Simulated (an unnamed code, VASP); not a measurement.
**CoW3 in VASP and in the unnamed code**

INCAR

```
ALGO = Fast
EDIFF = 1E-6
ENCUT = 520
GGA = PS
ISIF = 2
ISMEAR = 0
LASPH = T
LCHARG = F
LREAL = F
LWAVE = F
NBANDS = 34
NELM = 80
PREC = Accurate
SIGMA = 0.15
```

File KPOINTS:

```
k-points
0
Gamma
  12 12 12
```

The input POSCAR:

```
CoW3
1.0
    3.8582449849      0.0000000000      0.0000000000
    0.0000000000      3.8582449849      0.0000000000
    0.0000000000      0.0000000000      3.8582449849
Co W
1 3
Direct
    0.0000000000      0.0000000000      0.0971944502
    0.0000000000      0.5000000000      0.5000000000
    0.5000000000      0.0000000000      0.5000000000
    0.5000000000      0.5000000000      0.0000000000
```

Input for the unnamed code:

```yaml
crystal:
  lattice:
    - [3.8582449849, 0.0, 0.0]
    - [0.0, 3.8582449849, 0.0]
    - [0.0, 0.0, 3.8582449849]
  atoms:
    - { symbol: Co, position: [0.0, 0.0, 0.0971944502] }
    - { symbol: W, position: [0.0, 0.5, 0.5] }
    - { symbol: W, position: [0.5, 0.0, 0.5] }
    - { symbol: W, position: [0.5, 0.5, 0.0] }
basis:
  ecutwfc: 420
kpoints:
  mp_grid: { grid: [12, 12, 12] }
hamiltonian:
  xc: pbesol
scf:
  occupations: { method: gaussian, width: 0.15 }
output:
  forces: true
  stress: true
  eigenvalues: true
```

Change from the starting cell: all Co atoms moved +0.375 Å, as atom 1 along Cartesian [0 0 1].

Alike in both runs: task single point; functional PBEsol; k mesh 12 × 12 × 12; occupations gaussian, width 0.15 eV; no spin polarisation.

|  | VASP | unnamed code |
| --- | --- | --- |
| version | VASP 6.6.1 | unnamed code |
| potentials or method | VASP PAW PBE potentials, release 64 (Co, W_sv) | scalar-relativistic, plane waves, PAW |
| plane-wave cutoff (eV) | 520 | 420 |
| valence electrons in the cell | 51 | 59 |

```csv
,VASP,unnamed code,unnamed code less VASP
gap on the k mesh at the Fermi level (eV),none,none,-
pressure (GPa),7.2,6.6,-0.60
"traceless stress, the component that is largest in VASP (GPa)",-4.01,-3.96,+0.047
rms of the force components (eV/Å),0.948,0.943,-0.0042
```

VASP's potentials were made for PBE, not for PBEsol. Atom by atom the forces differ by 0.005 eV/Å (rms over components). A gap of «none» marks a metal or a gap that the smearing closes. With one functional, cell and mesh, what is left measures potentials, basis and numerics. VASP's potentials hold 51 valence electrons a cell and the unnamed code's 59, so a difference there can come from the potentials and not from the codes.

Spin-orbit coupling is off throughout.

Time and hardware:

- unnamed code: 15 s of wall time on 1 thread of an Intel Xeon 6975P-C (Granite Rapids), started by `dft run input.yaml --threads 1 --pin off --max-ram 2560MiB --backend cpu --events-out ev --progress --plain --runs-dir out`.

Each run was timed once on a host shared with other jobs, which can slow it. A run may also have computed things that aren't shown. The unnamed code was a development build. These times show the scale of the cost.
